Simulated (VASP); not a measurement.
Here is a VASP 6.6.1 calculation.

File INCAR:

```
PREC     = Accurate       # precision mode
ENCUT    = 1340           # plane-wave cutoff, eV
EDIFF    = 1E-6           # SCF threshold, eV
ISMEAR   = 0              # smearing method
SIGMA    = 0.02           # smearing width, eV
LREAL    = False          # projectors in reciprocal space
LASPH    = True           # aspherical terms in the spheres
NELM     = 120            # most SCF steps
ALGO     = Normal         # electronic algorithm
ISIF     = 2              # what is computed and relaxed
LWAVE    = False          # write WAVECAR
LCHARG   = False          # write CHGCAR
GGA      = PE             # functional
NBANDS   = 28             # bands
GGA_COMPAT= False
```

The input KPOINTS:

```
Automatic mesh
0
Gamma
  8 8 8
```

Contents of POSCAR:

```
BaTiO3
1.0
    4.0192481786      0.0000000000      0.0000000000
    0.0000000000      4.0192481786      0.0000000000
    0.0000000000      0.0000000000      4.0192481786
Ba Ti O
1 1 3
Direct
    0.5000000000      0.5000000000      0.5000000000
    0.0000000000      0.0000000000      0.0000000000
    0.5000000000      0.0000000000      0.0000000000
    0.0000000000      0.5000000000      0.0000000000
    0.0000000000      0.0000000000      0.5000000000
```

Potentials or basis: VASP PAW PBE potentials, release 64 (Ba_sv, Ti_sv, O_h).

Launch:

```sh
$ cat potpaw_PBE.64/Ba_sv/POTCAR potpaw_PBE.64/Ti_sv/POTCAR potpaw_PBE.64/O_h/POTCAR > POTCAR
$ mpirun -np 1 vasp_std > vasp.out
```

(1) Predict the pressure.

(2) Predict the band gap on the k mesh.

Answers

(1) 1.6 GPa.

(2) 1.72 eV (least direct gap 1.88 eV).

Caveat: spin-orbit coupling is left out, which moves the levels of the heavy elements.

Run time: the PBE single point behind this (5 atoms in its input) took 5.1 min of wall time on one MPI rank of Intel Xeon 6975P-C (Granite Rapids). The host was shared with other jobs.
